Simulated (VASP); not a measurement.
# MnO (P6_3/mmc) in VASP: single point with PBE+U

Aim: the single point of MnO with PBE+U.

Program: VASP 6.6.1. These are calculated values, not measurements. Logs are shortened: lines on timing, memory, paths and dates and some standing lists are left out, and cuts for length are marked.

### Step 1. The cell of the first run

The structure is hexagonal, space group P6_3/mmc (No. 194). The conventional cell has a = 3.329 Å, b = 3.329 Å, c = 4.640 Å, α = 90.00°, β = 90.00°, γ = 120.00°. Mn (site symmetry -3m) has 6 O at 2.24 Å and 2 Mn at 2.32 Å within 3.0 Å. O (site symmetry -6m2) has 6 Mn at 2.24 Å and 6 O at 3.01 Å within 3.1 Å.

### Step 2. Single point, PBE+U, non-collinear spin, typed start, spin-orbit coupling

Input file INCAR:

```
SYSTEM = MnO
ALGO     = All            ! electronic algorithm
EDIFF    = 1E-6           ! SCF threshold, eV
ENCUT    = 800            ! plane-wave cutoff, eV
GGA      = PE             ! functional
GGA_COMPAT= .False.      
ISEARCH  = 1            
ISIF     = 2              ! what is computed and relaxed
ISMEAR   = 0              ! smearing method
KPAR     = 4            
LASPH    = .True.         ! aspherical terms in the spheres
LCHARG   = .True.         ! write CHGCAR
LDAU     = .True.         ! DFT+U
LDAUJ    = 0 0          
LDAUL    = 2 -1           ! shell
LDAUPRINT= 1            
LDAUTYPE = 2            
LDAUU    = 7 0            ! U, eV
LMAXMIX  = 4              ! l up to which the mixer works
LORBIT   = 11             ! projections on sites
LORBMOM  = .True.       
LREAL    = .False.        ! projectors in reciprocal space
LSORBIT  = .True.         ! spin-orbit coupling
LVHAR    = .True.       
LWAVE    = .False.        ! write WAVECAR
MAGMOM   = 0 0 5 0 0 -5 0 0 0 0 0 0 ! initial moments
NBANDS   = 52             ! bands
NELM     = 300            ! most SCF steps
PREC     = Accurate       ! precision mode
SIGMA    = 0.05           ! smearing width, eV
```

Input file KPOINTS:

```
k-points
0
Gamma
  7 7 4
  0 0 0
```

Input file POSCAR:

```
MnO
1.0
    3.3288069600      0.0000000000      0.0000000000
   -1.6644034800      2.8828313900      0.0000000000
    0.0000000000      0.0000000000      4.6395419400
Mn O
2 2
Direct
    0.0000000000      0.0000000000      0.0000000000
    0.0000000000      0.0000000000      0.5000000000
    0.3333333333      0.6666666667      0.2500000000
    0.6666666667      0.3333333333      0.7500000000
```

Potentials or basis: VASP PAW PBE potentials, release 64 (Mn_pv, O).

On the command line:

```
$ cat potpaw_PBE.64/Mn_pv/POTCAR potpaw_PBE.64/O/POTCAR > POTCAR
$ mpirun -np 4 vasp_ncl > vasp.out
```

OUTCAR:

```text
SYSTEM = MnO
   EDIFF = 1E-6
   ENCUT = 800
   GGA = PE
   ISIF = 2
   ISMEAR = 0
   LASPH = .True.
   LORBIT = 11
   LREAL = .False.
   LSORBIT = .True.
   NELM = 300
   PREC = Accurate

 ion  position               nearest neighbor table
   1  0.000  0.000  0.000-   3 2.24   4 2.24   4 2.24   3 2.24   4 2.24   3 2.24   2 2.32   2 2.32

   2  0.000  0.000  0.500-   3 2.24   4 2.24   4 2.24   3 2.24   4 2.24   3 2.24   1 2.32   1 2.32

   3  0.333  0.667  0.250-   1 2.24   2 2.24   1 2.24   2 2.24   1 2.24   2 2.24
   4  0.667  0.333  0.750-   1 2.24   2 2.24   1 2.24   2 2.24   1 2.24   2 2.24

  LATTYP: Found a hexagonal cell.
 ALAT       =     3.3288069600
 C/A-ratio  =     1.3937551789

  Lattice vectors:

 A1 = (   3.3288069600,   0.0000000000,   0.0000000000)
 A2 = (  -1.6644034800,   2.8828313900,   0.0000000000)
 A3 = (   0.0000000000,   0.0000000000,   4.6395419400)

Analysis of symmetry for initial positions (statically):
=====================================================================
 Subroutine PRICEL returns:
 Original cell was already a primitive cell.

 Routine SETGRP: Setting up the symmetry group for a
 hexagonal supercell.

 Subroutine GETGRP returns: Found 24 space group operations
 (whereof 12 operations were pure point group operations)
 out of a pool of 24 trial point group operations.

The static configuration has the point symmetry D_3d.
 The point group associated with its full space group is D_6h.

Analysis of symmetry for dynamics (positions and initial velocities):
=====================================================================
 Subroutine PRICEL returns:
 Original cell was already a primitive cell.

 Routine SETGRP: Setting up the symmetry group for a
 hexagonal supercell.

 Subroutine GETGRP returns: Found 24 space group operations
 (whereof 12 operations were pure point group operations)
 out of a pool of 24 trial point group operations.

The dynamic configuration has the point symmetry D_3d.
 The point group associated with its full space group is D_6h.

Analysis of structural, dynamic, and magnetic symmetry:
=====================================================================
 Subroutine PRICEL returns:
 Original cell was already a primitive cell.

 Routine SETGRP: Setting up the symmetry group for a
 hexagonal supercell.

 Subroutine GETGRP returns: Found 12 space group operations
 (whereof  6 operations were pure point group operations)
 out of a pool of 24 trial point group operations.

The overall configuration has the point symmetry S_6 .
 The point group associated with its full space group is D_3d.

 Subroutine INISYM returns: Found 12 space group operations
 (whereof  6 operations are pure point group operations),
 and found     1 'primitive' translations

----------------------------------------------------------------------------------------

                                     Primitive cell

  volume of cell :      44.5229

  direct lattice vectors                    reciprocal lattice vectors
     3.328806960  0.000000000  0.000000000     0.300407928  0.173440598  0.000000000
    -1.664403480  2.882831390  0.000000000     0.000000000  0.346881196  0.000000000
     0.000000000  0.000000000  4.639541940     0.000000000  0.000000000  0.215538519

  length of vectors
     3.328806960  3.328806959  4.639541940     0.346881196  0.346881196  0.215538519

  position of ions in fractional coordinates (direct lattice)
     0.000000000  0.000000000  0.000000000
     0.000000000  0.000000000  0.500000000
     0.333333333  0.666666667  0.250000000
     0.666666667  0.333333333  0.750000000

  ion indices of the primitive-cell ions
   primitive index   ion index
                 1           1
                 2           2
                 3           3
                 4           4

----------------------------------------------------------------------------------------

 KPOINTS: k-points

Automatic generation of k-mesh.
 Grid dimensions read from file:
 generate k-points for:    7    7    4
[... 204 lines left out ...]
  o =  0.9255  v = -0.0005  0.0000  0.0000  0.0078  0.0000 -0.0000  0.0000 -0.9999 -0.0000 -0.0000      0.0000 -0.0078 -0.0000  0.0000  0.0005  0.0000  0.0000 -0.0051 -0.0000 -0.0000
  o =  0.9477  v = -0.0000  0.0000 -0.0000 -0.0000 -0.0000 -0.0008  0.4773  0.0000  0.0002 -0.5217      0.0000 -0.0000 -0.0087 -0.0000 -0.0000  0.5217  0.0002  0.0000 -0.4773 -0.0008
  o =  0.9478  v =  0.0040 -0.0000 -0.0000  0.0049  0.0000  0.0003 -0.4827 -0.0000  0.0002  0.5167      0.0000  0.0049 -0.0000  0.0000  0.0040  0.5167 -0.0002  0.0000 -0.4827 -0.0003
  o =  0.9838  v = -0.0000  0.0000  0.0000  0.0000  0.0000  0.0008  0.5217 -0.0000  0.0004  0.4773      0.0000  0.0000 -0.0113 -0.0000 -0.0000 -0.4773  0.0004 -0.0000 -0.5216  0.0008
  o =  0.9838  v = -0.0058  0.0000 -0.0000  0.0060  0.0000  0.0001  0.5167 -0.0000 -0.0004  0.4827      0.0000  0.0060  0.0000 -0.0000 -0.0058  0.4827  0.0004  0.0000  0.5167 -0.0001

 number of electron      38.0000005 magnetization       0.0000000     -0.0000000     -0.0000000

 Free energy of the ion-electron system (eV)
  ---------------------------------------------------
  ext. energy  EPLUGINS =         0.00000000
  ---------------------------------------------------
  free energy    TOTEN  =       -28.11105802 eV

  energy without entropy =      -28.11105802  energy(sigma->0) =      -28.11105802

 E-fermi :   5.4832     XC(G=0): -11.6564

 val. band max:        5.2628909270   @ k =   0.0000   0.0000   0.5000
 cond. band min:       7.5432815465   @ k =   0.0000   0.0000   0.0000
 fundamental gap:      2.2803906194
 Fermi energy:         5.4832256708

 k-point     1 :       0.0000    0.0000    0.0000
  band No.  band energies     occupation
      1     -44.1034      1.00000
      2     -44.1034      1.00000
      3     -44.0350      1.00000
      4     -44.0350      1.00000
      5     -43.1723      1.00000
      6     -43.1723      1.00000
[... 1261 lines left out ...]
     49      12.5135      0.00000
     50      12.5135      0.00000

 [... further k-points ...]

 [bands above 50 left out]

------------------------ aborting loop because EDIFF is reached ----------------------------------------

  FORCE on cell =-STRESS in cart. coord.  units (eV):
  Direction    XX          YY          ZZ          XY          YZ          ZX
  --------------------------------------------------------------------------------------
  -------------------------------------------------------------------------------------
  Total       -3.0183613     -3.0183613     15.3186283      0.0000000      0.0000000      0.0000000
  in kB     -108.6172620   -108.6172619    551.2486049      0.0000000      0.0000000      0.0000000
  external PRESSURE =     111.3380270 kB  Pullay stress =       0.0000000 kB

 VOLUME and BASIS-vectors are now :
 -----------------------------------------------------------------------------
  energy-cutoff  :      800.00
  volume of cell :       44.52
      direct lattice vectors                 reciprocal lattice vectors
     3.328806960  0.000000000  0.000000000     0.300407928  0.173440598  0.000000000
    -1.664403480  2.882831390  0.000000000     0.000000000  0.346881196  0.000000000
     0.000000000  0.000000000  4.639541940     0.000000000  0.000000000  0.215538519

 POSITION                                       TOTAL-FORCE (eV/Angst)
 -----------------------------------------------------------------------------------
      0.00000      0.00000      0.00000        -0.000000      0.000000      0.000000
      0.00000      0.00000      2.31977         0.000000      0.000000      0.000000
     -0.00000      1.92189      1.15989         0.000000      0.000000      0.000000
      1.66440      0.96094      3.47966        -0.000000     -0.000000     -0.000000
 -----------------------------------------------------------------------------------
    total drift:                                0.000000     -0.000000      0.000000

  FREE ENERGIE OF THE ION-ELECTRON SYSTEM (eV)
  ---------------------------------------------------
  free  energy   TOTEN  =       -28.1110580217 eV

  energy  without entropy=      -28.1110580217  energy(sigma->0) =      -28.11105802

 orbital moment (x)

 # of ion     p       d       tot
 ----------------------------------------
  1         0.000   0.000   0.000
  2         0.000  -0.000  -0.000
  3         0.000   0.000   0.000
  4         0.000   0.000   0.000
 ----------------------------------------
            0.000   0.000   0.000

 orbital moment (y)

 # of ion     p       d       tot
 ----------------------------------------
  1         0.000   0.000   0.000
  2         0.000   0.000   0.000
  3        -0.000   0.000  -0.000
  4        -0.000   0.000  -0.000
 ----------------------------------------
           -0.000   0.000   0.000

 orbital moment (z)

 # of ion     p       d       tot
 ----------------------------------------
  1        -0.000   0.001   0.000
  2         0.000  -0.001  -0.000
  3         0.000   0.000   0.000
  4         0.000   0.000   0.000
 ----------------------------------------
            0.000  -0.000  -0.000

 Spin-Orbit-Coupling matrix elements

 Ion:    1  E_soc:     -0.0268838
 l=   1
     0.0000000    -0.0036141    -0.0035757
    -0.0036141     0.0000000    -0.0036141
    -0.0035757    -0.0036141     0.0000000
 l=   2
     0.0000000    -0.0002597     0.0000000    -0.0002597    -0.0000900
    -0.0002597     0.0000000    -0.0007425    -0.0000241    -0.0002597
     0.0000000    -0.0007425     0.0000000    -0.0007425     0.0000000
    -0.0002597    -0.0000241    -0.0007425     0.0000000    -0.0002597
    -0.0000900    -0.0002597     0.0000000    -0.0002597     0.0000000
 l=   3
     0.0000000     0.0000000     0.0000000     0.0000000     0.0000000     0.0000000     0.0000000
     0.0000000     0.0000000     0.0000000     0.0000000     0.0000000     0.0000000     0.0000000
     0.0000000     0.0000000     0.0000000     0.0000000     0.0000000     0.0000000     0.0000000
     0.0000000     0.0000000     0.0000000     0.0000000     0.0000000     0.0000000     0.0000000
[... 49 lines left out ...]
 l=   2
     0.0000000     0.0000000     0.0000000     0.0000000     0.0000000
     0.0000000     0.0000000     0.0000000     0.0000000     0.0000000
     0.0000000     0.0000000     0.0000000     0.0000000     0.0000000
     0.0000000     0.0000000     0.0000000     0.0000000     0.0000000
     0.0000000     0.0000000     0.0000000     0.0000000     0.0000000
 l=   3
     0.0000000     0.0000000     0.0000000     0.0000000     0.0000000     0.0000000     0.0000000
     0.0000000     0.0000000     0.0000000     0.0000000     0.0000000     0.0000000     0.0000000
     0.0000000     0.0000000     0.0000000     0.0000000     0.0000000     0.0000000     0.0000000
     0.0000000     0.0000000     0.0000000     0.0000000     0.0000000     0.0000000     0.0000000
     0.0000000     0.0000000     0.0000000     0.0000000     0.0000000     0.0000000     0.0000000
     0.0000000     0.0000000     0.0000000     0.0000000     0.0000000     0.0000000     0.0000000
     0.0000000     0.0000000     0.0000000     0.0000000     0.0000000     0.0000000     0.0000000

 total charge

# of ion       s       p       d       tot
------------------------------------------
    1        0.239   6.210   4.982  11.431
    2        0.239   6.210   4.982  11.431
    3        1.550   3.448   0.000   4.997
    4        1.550   3.448   0.000   4.997
--------------------------------------------------
tot          3.578  19.315   9.964  32.857

 magnetization (x)

# of ion       s       p       d       tot
------------------------------------------
    1        0.000   0.000   0.000   0.000
    2        0.000   0.000   0.000   0.000
    3       -0.000   0.000   0.000   0.000
    4       -0.000  -0.000   0.000  -0.000
--------------------------------------------------
tot          0.000   0.000   0.000   0.000

 magnetization (y)

# of ion       s       p       d       tot
------------------------------------------
    1       -0.000  -0.000   0.000  -0.000
    2       -0.000   0.000   0.000   0.000
    3        0.000  -0.000   0.000  -0.000
    4        0.000  -0.000   0.000  -0.000
--------------------------------------------------
tot         -0.000  -0.000   0.000  -0.000

 magnetization (z)

# of ion       s       p       d       tot
------------------------------------------
    1        0.026   0.018   4.562   4.606
    2       -0.026  -0.018  -4.562  -4.606
    3        0.000   0.000   0.000   0.000
    4        0.000   0.000   0.000   0.000
--------------------------------------------------
tot         -0.000   0.000  -0.000  -0.000
```

It took 25 min on 4 MPI ranks of Intel Xeon Platinum 8488C (Sapphire Rapids), shared host; peak memory 0.69 GiB.

Results:

| Quantity | Value |
| --- | --- |
| Free energy | -28.1111 eV |
| Pressure | 11.1 GPa |
| Net moment | 0.00 μB per cell |
| Valence electrons inside the program's atomic spheres | Mn 11.43; O 5.00 |

Moments on the atoms (μB; x, y, z):
```
Mn   0.00  0.00  4.61
Mn   0.00  0.00 -4.61
O    0.00  0.00  0.00
O    0.00  0.00  0.00
```

Caveat: the stress differs along the axes, from -11 to 55 GPa.
